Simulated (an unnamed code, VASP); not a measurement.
**HfBe2Si2: VASP beside the unnamed code**

The input INCAR:

```
  ALGO = Normal
  EDIFF = 1E-7
  EDIFFG = -0.01
  ENCUT = 600
  GGA = PE
  GGA_COMPAT = F
  IBRION = 2
  ISIF = 3
  ISMEAR = 0
  LASPH = T
  LCHARG = F
  LREAL = F
  LWAVE = F
  NELM = 120
  NELMIN = 4
  NSW = 100
  PREC = Accurate
  SIGMA = 0.1
```

The input KPOINTS:

```
k-points
0
Gamma
  12 12 8
```

The input POSCAR:

```
HfBe2Si2
1.0
    3.2946832932     -1.8926484322      0.0000000000
    3.2946832932      1.8926484322      0.0000000000
   -0.7479027539      0.0000000000      5.6956930548
Hf Be Si
1 2 2
Direct
    0.0000000000      0.0000000000      0.0000000000
    0.2911487185      0.2911487185      0.6920080896
    0.7088512815      0.7088512815      0.3079919104
    0.3776880238      0.3776880238      0.3026800902
    0.6223119762      0.6223119762      0.6973199098
```

Input for the unnamed code:

```yaml
crystal:
  lattice:
    - [3.2946832932, -1.8926484322, 0.0]
    - [3.2946832932, 1.8926484322, 0.0]
    - [-0.7479027539, 0.0, 5.6956930548]
  atoms:
    - { symbol: Hf, position: [0.0, 0.0, 0.0] }
    - { symbol: Be, position: [0.2911487185, 0.2911487185, 0.6920080896] }
    - { symbol: Be, position: [0.7088512815, 0.7088512815, 0.3079919104] }
    - { symbol: Si, position: [0.3776880238, 0.3776880238, 0.3026800902] }
    - { symbol: Si, position: [0.6223119762, 0.6223119762, 0.6973199098] }
basis:
  ecutwfc: 420
kpoints:
  mp_grid: { grid: [12, 12, 8] }
hamiltonian:
  xc: pbe
scf:
  occupations: { method: gaussian, width: 0.1 }
output:
  forces: true
  stress: true
  eigenvalues: true
relax:
  adjacent_minimum: "off"
  f_tol: 0.01
  max_steps: 80
  cell: { stress_tol: 0.05 }
```

Change from the starting cell: the structure that the rattled cell fell into.

Alike in both runs: task relaxation of cell and atoms; functional PBE; k mesh 12 × 12 × 8; occupations gaussian, width 0.1 eV; no spin polarisation.

```csv
,VASP,unnamed code
version,VASP 6.6.1,unnamed code
potentials or method,"VASP PAW PBE potentials, release 64 (Hf_pv, Be, Si)","scalar-relativistic, plane waves, PAW"
plane-wave cutoff (eV),600,420
valence electrons in the cell,22,38
```

VASP gave:

- gap on the k mesh at the Fermi level, each at its own relaxed structure (eV): none
- relaxed volume (Å³/atom): 14.22
- relaxed length of the cell vector where the two differ most in proportion (Å): 5.760

Task: Which values does the unnamed code return?

Result: gap on the k mesh at the Fermi level, each at its own relaxed structure (eV): none; relaxed volume (Å³/atom): 14.23; relaxed length of the cell vector where the two differ most in proportion (Å): 5.763.

A gap of «none» marks a metal or a gap that the smearing closes. VASP's potentials hold 22 valence electrons a cell and the unnamed code's 38, so a difference there can come from the potentials and not from the codes.

Spin-orbit coupling is off throughout.

Time and hardware:

|  | VASP | unnamed code |
| --- | --- | --- |
| wall time | not given | 149 s |
| run on | 1 core | 1 thread |
| processor | virtual AMD Turin | Arm Neoverse V1 |
| launch command | `mpirun -np 1 vasp_std > vasp.out` | `dft run input.yaml --threads 1 --pin off --max-ram 2560MiB --backend cpu --events-out ev --progress --plain --runs-dir out` |

Each time is that of a single run on a host shared with other jobs, which can slow it. The unnamed code's time covers its whole relaxation, of 5 steps. The unnamed code was a development build.
